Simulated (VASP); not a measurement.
# BeSnSb2 (P1) in VASP: single point with PBEsol

Aim: the single point of BeSnSb2 with PBEsol.

Everything below comes from runs of VASP 6.6.1. Logs are shortened: lines on timing, memory, paths and dates and some standing lists are left out, and cuts for length are marked.

### Step 1. The cell of the first run

The typed cell holds 16 atoms: a = 8.607 Å, b = 8.607 Å, c = 6.030 Å, α = 90.00°, β = 90.00°, γ = 90.00°.

### Step 2. Single point, PBEsol

Contents of INCAR:

```
PREC = Accurate ; ENCUT = 520
EDIFF = 1E-6 ; ISMEAR = -1
SIGMA = 0.039 ; LREAL = Auto
LASPH = True ; NELM = 80
ALGO = Normal ; ISIF = 2
LWAVE = False ; LCHARG = False
GGA = PS ; NBANDS = 66
```

Contents of KPOINTS:

```
regular mesh
0
Gamma
  2 2 2
```

Contents of POSCAR:

```
BeSnSb2
1.0
    8.6071830000      0.0000000000      0.0000000000
    0.0000000000      8.6071830000      0.0000000000
    0.0000000000      0.0000000000      6.0304650000
Be Sb Sn
4 8 4
Direct
    0.0051121255      0.0082761108      0.0185057040
   -0.0167238224      0.4973097470     -0.0124536002
    0.4816560773      0.0047906499     -0.0228324018
    0.4973613318      0.5160101743      0.0117345843
    0.0084346993      0.2627189407      0.1948015617
    0.2418639176     -0.0044548838      0.8107562186
   -0.0018806385      0.7412680781      0.1804464498
    0.2606143032      0.5007773159      0.8000983340
    0.5025792992      0.2395299368      0.1826258837
    0.7469203339     -0.0151033155      0.8069820486
    0.5031182676      0.7692595824      0.1946385561
    0.7416117445      0.4918128266      0.7861370558
    0.2472177018      0.2402640911      0.5009084706
    0.2577665654      0.7491334854      0.4903545581
    0.7651124648      0.2513906118      0.5005413347
    0.7581372442      0.7494072102      0.4948878735
```

Potentials or basis: VASP PAW PBE potentials, release 64 (Be, Sb, Sn_d).

Started as:

```console
$ cat potpaw_PBE.64/Be/POTCAR potpaw_PBE.64/Sb/POTCAR potpaw_PBE.64/Sn_d/POTCAR > POTCAR
$ mpirun -np 1 vasp_std > vasp.out
```

OUTCAR:

```text
PREC = Accurate
   ENCUT = 520
   EDIFF = 1E-6
   ISMEAR = -1
   LREAL = Auto
   LASPH = True
   NELM = 80
   ISIF = 2
   GGA = PS

 ion  position               nearest neighbor table
   1  0.005  0.008  0.019-   6 2.39   5 2.43   7 2.50  10 2.57
   2  0.983  0.497  0.988-   5 2.38   7 2.40  12 2.41   8 2.64
   3  0.482  0.005  0.977-   6 2.30   9 2.38  11 2.42  10 2.51
   4  0.497  0.516  0.012-   8 2.41  11 2.44  12 2.51   9 2.59
   5  0.008  0.263  0.195-   2 2.38   1 2.43  13 2.77  15 2.79
   6  0.242  0.996  0.811-   3 2.30   1 2.39  13 2.82  14 2.87   7 3.76  11 3.77
   7  0.998  0.741  0.180-   2 2.40   1 2.50  16 2.80  14 2.91  10 3.76   6 3.76
   8  0.261  0.501  0.800-   4 2.41   2 2.64  14 2.84  13 2.88
   9  0.503  0.240  0.183-   3 2.38   4 2.59  13 2.92  15 2.97
  10  0.747  0.985  0.807-   3 2.51   1 2.57  16 2.77  15 2.95  11 3.65   7 3.76
  11  0.503  0.769  0.195-   3 2.42   4 2.44  14 2.77  16 2.85  10 3.65   6 3.77
  12  0.742  0.492  0.786-   2 2.41   4 2.51  15 2.70  16 2.83
  13  0.247  0.240  0.501-   5 2.77   6 2.82   8 2.88   9 2.92
  14  0.258  0.749  0.490-  11 2.77   8 2.84   6 2.87   7 2.91
  15  0.765  0.251  0.501-  12 2.70   5 2.79  10 2.95   9 2.97
  16  0.758  0.749  0.495-  10 2.77   7 2.80  12 2.83  11 2.85

  LATTYP: Found a simple tetragonal cell.
 ALAT       =     8.6071830000
 C/A-ratio  =     0.7006316701

  Lattice vectors:

 A1 = (   8.6071830000,   0.0000000000,   0.0000000000)
 A2 = (   0.0000000000,   8.6071830000,   0.0000000000)
 A3 = (   0.0000000000,   0.0000000000,   6.0304650000)

Analysis of symmetry for initial positions (statically):
=====================================================================
 Subroutine PRICEL returns:
 Original cell was already a primitive cell.

 Routine SETGRP: Setting up the symmetry group for a
 simple tetragonal supercell.

 Subroutine GETGRP returns: Found  1 space group operations
 (whereof  1 operations were pure point group operations)
 out of a pool of 16 trial point group operations.

The static configuration has the point symmetry C_1 .

Analysis of symmetry for dynamics (positions and initial velocities):
=====================================================================
 Subroutine PRICEL returns:
 Original cell was already a primitive cell.

 Routine SETGRP: Setting up the symmetry group for a
 simple tetragonal supercell.

 Subroutine GETGRP returns: Found  1 space group operations
 (whereof  1 operations were pure point group operations)
 out of a pool of 16 trial point group operations.

The dynamic configuration has the point symmetry C_1 .

 Subroutine INISYM returns: Found  1 space group operations
 (whereof  1 operations are pure point group operations),
 and found     1 'primitive' translations

----------------------------------------------------------------------------------------

                                     Primitive cell

  volume of cell :     446.7586

  direct lattice vectors                    reciprocal lattice vectors
     8.607183000  0.000000000  0.000000000     0.116182031  0.000000000  0.000000000
     0.000000000  8.607183000  0.000000000     0.000000000  0.116182031  0.000000000
     0.000000000  0.000000000  6.030465000     0.000000000  0.000000000  0.165824692

  length of vectors
     8.607183000  8.607183000  6.030465000     0.116182031  0.116182031  0.165824692

  position of ions in fractional coordinates (direct lattice)
     0.005112125  0.008276111  0.018505704
     0.983276178  0.497309747  0.987546400
     0.481656077  0.004790650  0.977167598
     0.497361332  0.516010174  0.011734584
     0.008434699  0.262718941  0.194801562
     0.241863918  0.995545116  0.810756219
[... 8 lines left out ...]
     0.765112465  0.251390612  0.500541335
     0.758137244  0.749407210  0.494887873

  ion indices of the primitive-cell ions
   primitive index   ion index
                 1           1
                 2           2
                 3           3
                 4           4
                 5           5
                 6           6
[... 8 lines left out ...]
                15          15
                16          16

----------------------------------------------------------------------------------------

 KPOINTS: regular mesh

Automatic generation of k-mesh.
 Grid dimensions read from file:
 generate k-points for:    2    2    2

 Generating k-lattice:

  Cartesian coordinates                     Fractional coordinates (reciprocal lattice)
     0.058091015  0.000000000  0.000000000     0.500000000  0.000000000  0.000000000
     0.000000000  0.058091015  0.000000000     0.000000000  0.500000000  0.000000000
     0.000000000  0.000000000  0.082912346     0.000000000  0.000000000  0.500000000

  Length of vectors
     0.058091015  0.058091015  0.082912346

  Shift w.r.t. Gamma in fractional coordinates (k-lattice)
     0.000000000  0.000000000  0.000000000

 Subroutine IBZKPT returns following result:
 ===========================================

 Found      8 irreducible k-points:

 Following reciprocal coordinates:
            Coordinates               Weight
  0.000000  0.000000  0.000000      1.000000
  0.500000  0.000000  0.000000      1.000000
  0.000000  0.500000  0.000000      1.000000
  0.500000  0.500000  0.000000      1.000000
  0.000000  0.000000  0.500000      1.000000
  0.500000  0.000000  0.500000      1.000000
  0.000000  0.500000  0.500000      1.000000
  0.500000  0.500000  0.500000      1.000000
   k-points           NKPTS =      8   k-points in BZ     NKDIM =      8   number of bands    NBANDS=     66
   number of dos      NEDOS =    301   number of ions     NIONS =     16
   total plane-waves  NPLWV = 196608
   dimension x,y,z NGX =    64 NGY =   64 NGZ =   48
   dimension x,y,z NGXF=   128 NGYF=  128 NGZF=   96
   ions per type =               4   8   4
   NGX,Y,Z   is equivalent  to a cutoff of  12.36, 12.36, 13.23 a.u.
   NGXF,Y,Z  is equivalent  to a cutoff of  24.72, 24.72, 26.46 a.u.
 SYSTEM =  unknown system
   PREC   = accura    normal or accurate (medium, high low for compatibility)
   ISTART =      0    job   : 0-new  1-cont  2-samecut
   ICHARG =      2    charge: 1-file 2-atom 10-const
   ISPIN  =      1    spin polarized calculation?
   LNONCOLLINEAR =      F non collinear calculations
   LSORBIT =      F    spin-orbit coupling
   LASPH  =      T    aspherical Exc in radial PAW
   ENCUT  =  520.0 eV  38.22 Ry    6.18 a.u.  16.00 16.00 11.21*2*pi/ulx,y,z
   NELM   =     80;   NELMIN=  2; NELMDL= -5     # of ELM steps
   EDIFF  = 0.1E-05   stopping-criterion for ELM
   LREAL  =      T    real-space projection
   EDIFFG = 0.1E-04   stopping-criterion for IOM
   NSW    =      0    number of steps for IOM
   IBRION =     -1    ionic relax: 0-MD 1-quasi-New 2-CG
   NFREE  =      0    steps in history (QN), initial steepest desc. (CG)
   ISIF   =      2    stress and relaxation
   ISYM   =      2    0-nonsym 1-usesym 2-fastsym
   POTIM  = 0.5000    time-step for ionic-motion
   TEBEG  =    0.0;   TEEND  =   0.0 temperature during run
   PSTRESS=    0.0 pullay stress
   NELECT =     104.0000    total number of electrons
   NUPDOWN=      -1.0000    fix difference up-down
   EMIN   =  10.00;   EMAX   =-10.00  energy-range for DOS
   EFERMI =   0.00;   METHOD = LEGACY
   ISMEAR =    -1;   SIGMA  =   0.04  broadening in eV -4-tet -1-fermi 0-gaus
   EFERMI_NEDOS =   21; number of points for ismear=-14 and -15
   IALGO  =     38    algorithm
   IMIX   =      4    mixing-type and parameters
     AMIX     =   0.40;   BMIX     =  1.00
     AMIX_MAG =   1.60;   BMIX_MAG =  1.00
  volume/ion in A,a.u.               =      27.92       188.43
  Fermi-wavevector in a.u.,A,eV,Ry     =   1.007075  1.903095 13.799019  1.014199
  Thomas-Fermi vector in A             =   2.139857
   LORBIT       =      0    0 simple, 1 ext, 2 COOP (PROOUT), +10 PAW based schemes
   GGA     = PS    functional components
   LHFCALC =     F    Hartree Fock is set to
   AEXX    =    0.0000 exact exchange contribution
   IVDW    =     0    specifies the selected vdW correction
   LEPSILON=     F    determine dielectric tensor
   LRPA    =     F    only Hartree local field effects (RPA)
 non-spin polarized calculation
  energy-cutoff  :      520.00
  volume of cell :      446.76
 maximum number of plane-waves:     12059
   NGX = 33   NGY = 33   NGZ = 23

 number of electron     104.0000026 magnetization

 Free energy of the ion-electron system (eV)
  ---------------------------------------------------
  ext. energy  EPLUGINS =         0.00000000
  ---------------------------------------------------
  free energy    TOTEN  =       -67.68365729 eV

  energy without entropy =      -67.66287548  energy(sigma->0) =      -67.67326638

 E-fermi :   5.3346     XC(G=0):  -9.1387

 val. band max:        5.3322461432   @ k =   0.0000   0.5000   0.0000
 cond. band min:       5.5877248889   @ k =   0.0000   0.0000   0.0000
 fundamental gap:      0.2554787457
 Fermi energy:         5.3346357524

 k-point     1 :       0.0000    0.0000    0.0000
  band No.  band energies     occupation
      1     -16.0360      2.00000
      2     -16.0341      2.00000
      3     -16.0275      2.00000
      4     -16.0205      2.00000
      5     -16.0086      2.00000
      6     -16.0063      2.00000
[... 56 lines left out ...]
     63       7.9691      0.00000
     64       8.0312      0.00000

 k-point     2 :       0.5000    0.0000    0.0000
  band No.  band energies     occupation
      1     -16.0359      2.00000
      2     -16.0336      2.00000
      3     -16.0266      2.00000
      4     -16.0200      2.00000
      5     -16.0085      2.00000
      6     -16.0050      2.00000
[... 56 lines left out ...]
     63       8.3267      0.00000
     64       8.4801      0.00000

 k-point     3 :       0.0000    0.5000    0.0000
  band No.  band energies     occupation
      1     -16.0353      2.00000
      2     -16.0340      2.00000
      3     -16.0261      2.00000
      4     -16.0207      2.00000
      5     -16.0083      2.00000
      6     -16.0065      2.00000
[... 324 lines left out ...]
     63       8.4709      0.00000
     64       8.5650      0.00000

 k-point     8 :       0.5000    0.5000    0.5000
  band No.  band energies     occupation
      1     -16.0354      2.00000
      2     -16.0337      2.00000
      3     -16.0255      2.00000
      4     -16.0200      2.00000
      5     -16.0080      2.00000
      6     -16.0054      2.00000
[... 56 lines left out ...]
     63       9.4352      0.00000
     64       9.4682      0.00000
 [bands above 64 left out]

------------------------ aborting loop because EDIFF is reached ----------------------------------------

  FORCE on cell =-STRESS in cart. coord.  units (eV):
  Direction    XX          YY          ZZ          XY          YZ          ZX
  --------------------------------------------------------------------------------------
  -------------------------------------------------------------------------------------
  Total        0.1745780      1.2088036      0.5788930     -0.1333276      1.6320719     -0.1516871
  in kB        0.6260763      4.3350434      2.0760412     -0.4781430      5.8529794     -0.5439843
  external PRESSURE =       2.3457203 kB  Pullay stress =       0.0000000 kB

 VOLUME and BASIS-vectors are now :
 -----------------------------------------------------------------------------
  energy-cutoff  :      520.00
  volume of cell :      446.76
      direct lattice vectors                 reciprocal lattice vectors
     8.607183000  0.000000000  0.000000000     0.116182031  0.000000000  0.000000000
     0.000000000  8.607183000  0.000000000     0.000000000  0.116182031  0.000000000
     0.000000000  0.000000000  6.030465000     0.000000000  0.000000000  0.165824692

 POSITION                                       TOTAL-FORCE (eV/Angst)
 -----------------------------------------------------------------------------------
      0.04400      0.07123      0.11160        -0.615599     -0.357441     -0.173642
      8.46324      4.28044      5.95536         0.732300      0.189865     -0.253181
      4.14570      0.04123      5.89278         1.052203     -0.152118      0.173152
      4.28088      4.44139      0.07076         0.276140     -0.554640     -0.015041
      0.07260      2.26127      1.17474        -0.187504     -0.409586     -0.110174
      2.08177      8.56884      4.88924        -0.547751     -0.183153     -0.788320
[... 8 lines left out ...]
      6.58546      2.16377      3.01850        -0.804946     -1.209056     -0.440366
      6.52543      6.45028      2.98440        -0.161749     -0.186792     -0.168422
 -----------------------------------------------------------------------------------
    total drift:                                0.006862      0.014526      0.011655

  FREE ENERGIE OF THE ION-ELECTRON SYSTEM (eV)
  ---------------------------------------------------
  free  energy   TOTEN  =       -67.6836572901 eV

  energy  without entropy=      -67.6628754778  energy(sigma->0) =      -67.67326638
```

It took 2.7 min on 1 thread of AMD EPYC 9R45 (Zen 5), shared host; peak memory 0.49 GiB.

What came out:

| Property | Result |
| --- | --- |
| Free energy | -67.6837 eV |
| Pressure | 0.2 GPa |
| Largest force | 1.518 eV/Å |
| Band gap on the k mesh | zero (bands 52 and 53 overlap by 0.37 eV) |

Forces in eV/Å, atoms in the order of the input:
```
Be  -0.616 -0.357 -0.174
Be   0.732  0.190 -0.253
Be   1.052 -0.152  0.173
Be   0.276 -0.555 -0.015
Sb  -0.188 -0.410 -0.110
Sb  -0.548 -0.183 -0.788
Sb   0.434  0.520  0.398
Sb  -0.727 -0.198 -0.171
Sb   0.122  0.982  0.721
Sb   0.262  0.893  0.022
Sb   0.318 -0.408  0.016
Sb  -0.295  0.723  0.515
Sn   0.791  0.430  0.066
Sn  -0.649 -0.079  0.208
Sn  -0.805 -1.209 -0.440
Sn  -0.162 -0.187 -0.168
```

Levels at points of the mesh, in eV from the Fermi level:
| k point | band 48 | band 49 | band 50 | band 51 | band 52 | band 53 | band 54 | band 55 | band 56 | band 57 |
| --- | --- | --- | --- | --- | --- | --- | --- | --- | --- | --- |
| (0.00, 0.00, 0.00) | -1.11 | -1.02 | -0.57 | -0.55 | 0.25 | 0.30 | 0.50 | 0.93 | 0.99 | 1.88 |
| (0.50, 0.00, 0.00) | -1.85 | -1.25 | -1.21 | -0.21 | -0.05 | 0.95 | 0.99 | 1.33 | 1.50 | 1.97 |
| (0.00, 0.50, 0.00) | -1.92 | -1.22 | -1.18 | -0.12 | 0.00 | 0.88 | 1.07 | 1.41 | 1.47 | 2.03 |
| (0.50, 0.50, 0.00) | -1.44 | -1.28 | -1.25 | -1.17 | -1.02 | 1.01 | 1.15 | 1.19 | 1.19 | 1.94 |
| (0.00, 0.00, 0.50) | -1.11 | -0.93 | -0.87 | -0.59 | -0.47 | -0.12 | -0.05 | 1.16 | 1.43 | 2.05 |
| (0.50, 0.00, 0.50) | -1.51 | -1.28 | -1.19 | -1.01 | -0.94 | 1.52 | 1.59 | 1.83 | 1.91 | 2.48 |
| (0.00, 0.50, 0.50) | -1.47 | -1.19 | -1.12 | -1.00 | -0.89 | 1.53 | 1.56 | 1.78 | 1.90 | 2.55 |
| (0.50, 0.50, 0.50) | -1.33 | -0.68 | -0.64 | -0.48 | -0.44 | 1.58 | 1.66 | 1.77 | 1.81 | 2.08 |

Caveat: the k points lie up to 0.52 Å⁻¹ apart; the atoms stand as in a frame of molecular dynamics; the PAW data sets were made with another functional, which shifts forces and pressure a little; spin-orbit coupling is left out, which moves the levels of the heavy elements.
